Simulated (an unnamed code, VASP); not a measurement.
# MoSe2: VASP beside the unnamed code

INCAR

```
ALGO     = Normal         # electronic algorithm
DIPOL    = 0.5 0.5 0.500
EDIFF    = 1E-6           # SCF threshold, eV
ENCUT    = 400            # plane-wave cutoff, eV
GGA      = PE             # functional
GGA_COMPAT= False        
IDIPOL   = 3            
ISIF     = 2              # what is computed and relaxed
ISMEAR   = 0              # smearing method
IVDW     = 12             # dispersion correction
LASPH    = True           # aspherical terms in the spheres
LCHARG   = False          # write CHGCAR
LDIPOL   = True         
LREAL    = False          # projectors in reciprocal space
LWAVE    = False          # write WAVECAR
NBANDS   = 20             # bands
NELM     = 120            # most SCF steps
NELMDL   = -8           
PREC     = Accurate       # precision mode
SIGMA    = 0.02           # smearing width, eV
```

File KPOINTS:

```
k-points
0
Gamma
  9 9 1
```

Contents of POSCAR:

```
MoSe2
1.0
    3.1950000000      0.0000000000      0.0000000000
   -1.5975000000      2.7669511651      0.0000000000
    0.0000000000      0.0000000000     32.6832869434
Se Mo
2 1
Direct
    0.3333333333      0.6666666667      0.4487391438
    0.3333333333      0.6666666667      0.5512380144
    0.0000000000      0.0000000000      0.4999876484
```

Input for the unnamed code:

```yaml
crystal:
  lattice:
    - [3.195, 0.0, 0.0]
    - [-1.5975, 2.7669511651, 0.0]
    - [0.0, 0.0, 32.6832869434]
  atoms:
    - { symbol: Se, position: [0.3333333333, 0.6666666667, 0.4487391438] }
    - { symbol: Mo, position: [0.0, 0.0, 0.4999876484] }
    - { symbol: Se, position: [0.3333333333, 0.6666666667, 0.5512380144] }
  periodic: [true, true, false]
basis:
  ecutwfc: 420
kpoints:
  mp_grid: { grid: [9, 9, 1] }
hamiltonian:
  xc: pbe
  pseudopotentials: { kind: paw, paw: { folder: soft_1 } }
  dispersion: d3bj
scf:
  occupations: { method: gaussian, width: 0.02 }
output:
  forces: true
  stress: true
  eigenvalues: true
  write_density: true
  write_potential: true
  elf: true
  volumetric_format: npy
```

Alike in both runs: task single point; functional PBE; dispersion D3(BJ); k mesh 9 × 9 × 1; occupations gaussian, width 0.02 eV; no spin polarisation.

|  | VASP | unnamed code |
| --- | --- | --- |
| version | VASP 6.6.1 | unnamed code |
| potentials or method | VASP PAW PBE potentials, release 64 (Se, Mo_sv), cutoff 400 eV | scalar-relativistic, plane waves, PAW |
| valence electrons in the cell | 26 | 46 |

The unnamed code gave:

| Item | Value |
| --- | --- |
| gap on the k mesh at the Fermi level (eV) | 1.63 |
| least direct gap on the mesh (eV) | 1.81 |
| rms of the force components (eV/Å) | 0.264 |

Question: What did VASP give for the same quantities?

Answer: gap on the k mesh at the Fermi level (eV): 1.63; least direct gap on the mesh (eV): 1.81; rms of the force components (eV/Å): 0.286.

VASP's potentials hold 26 valence electrons a cell and the unnamed code's 46, so a difference there can come from the potentials and not from the codes. The unnamed code's warnings: structure snapped to symmetry, xc potential rough in thin density.

Cost of the runs:

|  | VASP | unnamed code |
| --- | --- | --- |
| wall time | not given | 14 s |
| run on | 1 core | 2 threads |
| processor | AMD EPYC 9R45 (Zen 5) | Arm Neoverse N1 |
| launch command | `mpirun -np 1 vasp_std > vasp.out` | `dft run input.yaml --threads 2 --pin off --max-ram 6144MiB --backend cpu --events-out ev --progress --plain --runs-dir out` |

Each run was timed once on a shared host, so it is rough. A run may also have computed things that aren't shown. The unnamed code was a development build. These times show the scale of the cost.
